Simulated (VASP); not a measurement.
**BaO: single point with PBEsol**

BaO:

```
Ba O
1.0
     0.00000    2.75000    2.75000
     2.75000    0.00000    2.75000
     2.75000    2.75000    0.00000
Ba O
1 1
Direct
  0.00000 0.00000 0.00000
  0.50000 0.50000 0.50000
```

```
Program             : VASP 6.6.1
Task                : single point
Functional          : PBEsol
Potentials or basis : VASP PAW PBE potentials, release 64 (Ba_sv, O)
Cutoff              : 600 eV
k mesh              : 10 × 10 × 10
Occupations         : gaussian, width 0.02 eV
Spin                : no spin polarisation
```

```
Pressure               : 1.4 GPa
Band gap on the k mesh : 1.79 eV
```

Levels at points of the mesh, in eV from the valence-band top:
| k point | band 4 | band 5 | band 6 | band 7 | band 8 | band 9 | band 10 | band 11 | band 12 | band 13 |
| --- | --- | --- | --- | --- | --- | --- | --- | --- | --- | --- |
| (0.00, 0.00, 0.00) | -10.29 | -10.29 | -0.41 | -0.41 | -0.41 | 3.45 | 4.62 | 4.62 | 4.62 | 6.96 |
| (0.50, 0.00, 0.00) | -10.42 | -10.42 | -2.15 | -1.61 | -1.61 | 4.88 | 7.20 | 7.20 | 8.12 | 10.69 |
| (0.50, 0.50, 0.00) | -10.93 | -10.93 | -0.20 | -0.20 | 0.00 | 1.79 | 6.01 | 8.99 | 9.34 | 9.92 |

It took 45 s on 1 thread of Intel Xeon 8259CL, on a shared host, peak memory 0.2 GiB.

Caveat: the PAW data sets were made with another functional, which shifts forces and pressure a little; spin-orbit coupling is left out, which moves the levels of the heavy elements. A k mesh can miss the band edges.
